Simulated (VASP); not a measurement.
# CmCl2 (Fm-3m) in VASP: a series of runs, part 2 of 2

VASP 6.6.1. The steps go on from the part before.

**4. Single point, PBEsol, collinear spin (24.51 Å³/atom)**

This run uses another cell than the first one, of 24.51 Å³/atom.

Input file INCAR:

```
SYSTEM = CmCl2
ALGO = Normal
EDIFF = 1E-7
ENCUT = 520
GGA = PS
ISIF = 2
ISMEAR = 0
ISPIN = 2
LASPH = .True.
LCHARG = .True.
LELF = .True.
LMAXMIX = 6
LORBIT = 11
LREAL = .False.
LVHAR = .True.
LWAVE = .False.
MAGMOM = 6.77 0 0
NBANDS = 27
NELM = 150
PREC = Accurate
SIGMA = 0.05
```

Input file KPOINTS:

```
k-points
0
Gamma
  4 4 4
  0 0 0
```

Input file POSCAR:

```
CmCl2
1.0
    0.0000000000      3.3250073426      3.3250073426
    3.3250073426      0.0000000000      3.3250073426
    3.3250073426      3.3250073426      0.0000000000
Cm Cl
1 2
Direct
    0.0000000000      0.0000000000      0.0000000000
    0.2500000000      0.2500000000      0.2500000000
    0.7500000000      0.7500000000      0.7500000000
```

Potentials or basis: VASP PAW PBE potentials, release 64 (Cm, Cl).

Run with:

```sh
$ cat potpaw_PBE.64/Cm/POTCAR potpaw_PBE.64/Cl/POTCAR > POTCAR
$ mpirun -np 1 vasp_std > vasp.out
```

OUTCAR:

```text
SYSTEM = CmCl2
   EDIFF = 1E-7
   ENCUT = 520
   GGA = PS
   ISIF = 2
   ISMEAR = 0
   ISPIN = 2
   LASPH = .True.
   LORBIT = 11
   LREAL = .False.
   NELM = 150
   PREC = Accurate

 ion  position               nearest neighbor table
   1  0.000  0.000  0.000-   3 2.88   3 2.88   3 2.88   2 2.88   3 2.88   2 2.88   2 2.88   2 2.88

   2  0.250  0.250  0.250-   1 2.88   1 2.88   1 2.88   1 2.88
   3  0.750  0.750  0.750-   1 2.88   1 2.88   1 2.88   1 2.88

  LATTYP: Found a face centered cubic cell.
 ALAT       =     6.6500146852

  Lattice vectors:

 A1 = (   0.0000000000,   3.3250073426,   3.3250073426)
 A2 = (   3.3250073426,   0.0000000000,   3.3250073426)
 A3 = (   3.3250073426,   3.3250073426,   0.0000000000)

Analysis of symmetry for initial positions (statically):
=====================================================================
 Subroutine PRICEL returns:
 Original cell was already a primitive cell.

 Routine SETGRP: Setting up the symmetry group for a
 face centered cubic supercell.

 Subroutine GETGRP returns: Found 48 space group operations
 (whereof 48 operations were pure point group operations)
 out of a pool of 48 trial point group operations.

The static configuration has the point symmetry O_h .

Analysis of symmetry for dynamics (positions and initial velocities):
=====================================================================
 Subroutine PRICEL returns:
 Original cell was already a primitive cell.

 Routine SETGRP: Setting up the symmetry group for a
 face centered cubic supercell.

 Subroutine GETGRP returns: Found 48 space group operations
 (whereof 48 operations were pure point group operations)
 out of a pool of 48 trial point group operations.

The dynamic configuration has the point symmetry O_h .

Analysis of structural, dynamic, and magnetic symmetry:
=====================================================================
 Subroutine PRICEL returns:
 Original cell was already a primitive cell.

 Routine SETGRP: Setting up the symmetry group for a
 face centered cubic supercell.

 Subroutine GETGRP returns: Found 48 space group operations
 (whereof 48 operations were pure point group operations)
 out of a pool of 48 trial point group operations.

The overall configuration has the point symmetry O_h .

 Subroutine INISYM returns: Found 48 space group operations
 (whereof 48 operations are pure point group operations),
 and found     1 'primitive' translations

----------------------------------------------------------------------------------------

                                     Primitive cell

  volume of cell :      73.5204

  direct lattice vectors                    reciprocal lattice vectors
     0.000000000  3.325007343  3.325007343    -0.150375608  0.150375608  0.150375608
     3.325007343  0.000000000  3.325007343     0.150375608 -0.150375608  0.150375608
     3.325007343  3.325007343  0.000000000     0.150375608  0.150375608 -0.150375608

  length of vectors
     4.702270479  4.702270479  4.702270479     0.260458193  0.260458193  0.260458193

  position of ions in fractional coordinates (direct lattice)
     0.000000000  0.000000000  0.000000000
     0.250000000  0.250000000  0.250000000
     0.750000000  0.750000000  0.750000000
[... 53 lines left out ...]
   ISTART =      0    job   : 0-new  1-cont  2-samecut
   ICHARG =      2    charge: 1-file 2-atom 10-const
   ISPIN  =      2    spin polarized calculation?
   LNONCOLLINEAR =      F non collinear calculations
   LSORBIT =      F    spin-orbit coupling
   LASPH  =      T    aspherical Exc in radial PAW
   ENCUT  =  520.0 eV  38.22 Ry    6.18 a.u.   8.74  8.74  8.74*2*pi/ulx,y,z
   NELM   =    150;   NELMIN=  2; NELMDL= -5     # of ELM steps
   EDIFF  = 0.1E-06   stopping-criterion for ELM
   LREAL  =      F    real-space projection
   EDIFFG = 0.1E-05   stopping-criterion for IOM
   NSW    =      0    number of steps for IOM
   IBRION =     -1    ionic relax: 0-MD 1-quasi-New 2-CG
   NFREE  =      0    steps in history (QN), initial steepest desc. (CG)
   ISIF   =      2    stress and relaxation
   ISYM   =      2    0-nonsym 1-usesym 2-fastsym
   POTIM  = 0.5000    time-step for ionic-motion
   TEBEG  =    0.0;   TEEND  =   0.0 temperature during run
   PSTRESS=    0.0 pullay stress
   NELECT =      32.0000    total number of electrons
   NUPDOWN=      -1.0000    fix difference up-down
   EMIN   =  10.00;   EMAX   =-10.00  energy-range for DOS
[... 5 lines left out ...]
     AMIX     =   0.40;   BMIX     =  1.00
     AMIX_MAG =   1.60;   BMIX_MAG =  1.00
  volume/ion in A,a.u.               =      24.51       165.38
  Fermi-wavevector in a.u.,A,eV,Ry     =   1.240668  2.344522 20.942861  1.539257
  Thomas-Fermi vector in A             =   2.375099
   LORBIT       =     11    0 simple, 1 ext, 2 COOP (PROOUT), +10 PAW based schemes
   GGA     = PS    functional components
   LHFCALC =     F    Hartree Fock is set to
   AEXX    =    0.0000 exact exchange contribution
   IVDW    =     0    specifies the selected vdW correction
   LEPSILON=     F    determine dielectric tensor
   LRPA    =     F    only Hartree local field effects (RPA)
 spin polarized calculation
 Gauss-broadening in eV      SIGMA  =   0.05
  energy-cutoff  :      520.00
  volume of cell :       73.52
 maximum number of plane-waves:      2006
 NGX is ok and might be reduce to    36
   NGX = 17   NGY = 17   NGZ = 17

 number of electron      32.0000003 magnetization       6.3795503

 Free energy of the ion-electron system (eV)
  ---------------------------------------------------
  ext. energy  EPLUGINS =         0.00000000
  ---------------------------------------------------
  free energy    TOTEN  =       -27.23267945 eV

  energy without entropy =      -27.23164506  energy(sigma->0) =      -27.23216225

 E-fermi :   8.3975     XC(G=0):  -9.9692

 val. band max:        8.3892290469   @ k =   0.5000   0.5000   0.0000
 cond. band min:       8.4760587798   @ k =   0.2500   0.2500   0.0000
 fundamental gap:      0.0868297328
 Fermi energy:         8.3974859670

 spin component 1

 k-point     1 :       0.0000    0.0000    0.0000
  band No.  band energies     occupation
      1     -44.3367      1.00000
      2     -14.5157      1.00000
      3     -14.5157      1.00000
      4     -14.5157      1.00000
      5     -10.6140      1.00000
      6      -9.3288      1.00000
[... 229 lines left out ...]
     26      14.3445      0.00000
     27      15.0658      0.00000
 Fermi energy:         8.3974859670

 spin component 2

 k-point     1 :       0.0000    0.0000    0.0000
  band No.  band energies     occupation
      1     -40.9654      1.00000
      2     -12.0982      1.00000
      3     -12.0982      1.00000
      4     -12.0982      1.00000
      5     -10.5948      1.00000
      6      -9.3368      1.00000
[... 229 lines left out ...]
     26      14.7263      0.00000
     27      15.5791      0.00000

------------------------ aborting loop because EDIFF is reached ----------------------------------------

  FORCE on cell =-STRESS in cart. coord.  units (eV):
  Direction    XX          YY          ZZ          XY          YZ          ZX
  --------------------------------------------------------------------------------------
  -------------------------------------------------------------------------------------
  Total       -0.2575194     -0.2575194     -0.2575194      0.0000000      0.0000000      0.0000000
  in kB       -5.6119359     -5.6119359     -5.6119359      0.0000000      0.0000000      0.0000000
  external PRESSURE =      -5.6119359 kB  Pullay stress =       0.0000000 kB

 VOLUME and BASIS-vectors are now :
 -----------------------------------------------------------------------------
  energy-cutoff  :      520.00
  volume of cell :       73.52
      direct lattice vectors                 reciprocal lattice vectors
     0.000000000  3.325007343  3.325007343    -0.150375608  0.150375608  0.150375608
     3.325007343  0.000000000  3.325007343     0.150375608 -0.150375608  0.150375608
     3.325007343  3.325007343  0.000000000     0.150375608  0.150375608 -0.150375608

 POSITION                                       TOTAL-FORCE (eV/Angst)
 -----------------------------------------------------------------------------------
      0.00000      0.00000      0.00000         0.000000      0.000000      0.000000
      1.66250      1.66250      1.66250        -0.000000     -0.000000     -0.000000
      4.98751      4.98751      4.98751        -0.000000      0.000000     -0.000000
 -----------------------------------------------------------------------------------
    total drift:                               -0.000000      0.000000      0.000000

  FREE ENERGIE OF THE ION-ELECTRON SYSTEM (eV)
  ---------------------------------------------------
  free  energy   TOTEN  =       -27.2326794460 eV

  energy  without entropy=      -27.2316450601  energy(sigma->0) =      -27.23216225

 total charge

# of ion       s       p       d       f       tot
--------------------------------------------------
    1        2.121   6.280   0.468   7.417  16.287
    2        1.588   3.523   0.000   0.000   5.111
    3        1.588   3.523   0.000   0.000   5.111
--------------------------------------------------
tot          5.296  13.327   0.468   7.417  26.508

 magnetization (x)

# of ion       s       p       d       f       tot
--------------------------------------------------
    1        0.020  -0.114   0.053   6.288   6.247
    2        0.001  -0.014   0.000   0.000  -0.013
    3        0.001  -0.014   0.000   0.000  -0.013
--------------------------------------------------
tot          0.023  -0.142   0.053   6.288   6.222
```

stdout:

```text
POSCAR found type information on POSCAR CmCl
 POSCAR found :  2 types and       3 ions
 scaLAPACK will be used
 -----------------------------------------------------------------------------
|                                                                             |
|                                                                             |
|     You enforced a specific xc type in the INCAR file but a different       |
|     I HOPE YOU KNOW WHAT YOU ARE DOING!                                     |
|                                                                             |
 -----------------------------------------------------------------------------

 LDA part: xc-table for (Slater+PW92), standard interpolation
 POSCAR, INCAR and KPOINTS ok, starting setup
 FFT: planning ... GRIDC
 FFT: planning ... GRID_SOFT
 FFT: planning ... GRID
 WAVECAR not read
 entering main loop
```

It took 100 s on 1 thread of Intel Xeon Platinum 8488C (Sapphire Rapids), shared host; peak memory 0.26 GiB.

Results:

```yaml
Free_energy: -27.2327 eV
Pressure: -0.6 GPa
Net_moment: 6.38 μB per cell
Site_moments: Cm +6.25; Cl -0.01 μB
Valence_electrons_inside_the_program's_atomic_spheres: Cm 16.29; Cl 5.11
```

Caveat: the k points lie up to 0.41 Å⁻¹ apart; the magnetic or orbital state may not be the lowest; the PAW data sets were made with another functional, which shifts forces and pressure a little; spin-orbit coupling is left out, which moves the levels of the heavy elements.

**5. Summary**

| cell | k mesh | gap on the mesh (eV) | pressure (GPa) | moment (μB) |
| --- | --- | --- | --- | --- |
| a = 5.082 Å, angles 60.0°, 3 atoms | 4 × 4 × 4 | none | -6.2 | 6.71 |
| a = 4.702 Å, angles 60.0°, 3 atoms | 8 × 8 × 8 | none | -0.7 | 6.51 |
| a = 4.702 Å, angles 60.0°, 3 atoms | 4 × 4 × 4 | none | -0.6 | 6.38 |

Alike in all rows: task single point; level PBEsol; potentials or basis VASP PAW PBE potentials, release 64 (Cm, Cl); spin collinear; cutoff (eV) 520; smearing gaussian 0.05 eV.

Caveats: some runs use coarse meshes; the magnetic or orbital state may not be the lowest; the PAW data sets were made with another functional, which shifts forces and pressure a little; spin-orbit coupling is left out, which moves the levels of the heavy elements.

Total energies depend on the potentials used, so only differences within one code and one set of settings carry meaning.

The gap in the log of VASP goes by the Fermi energy; the results here count the filled bands.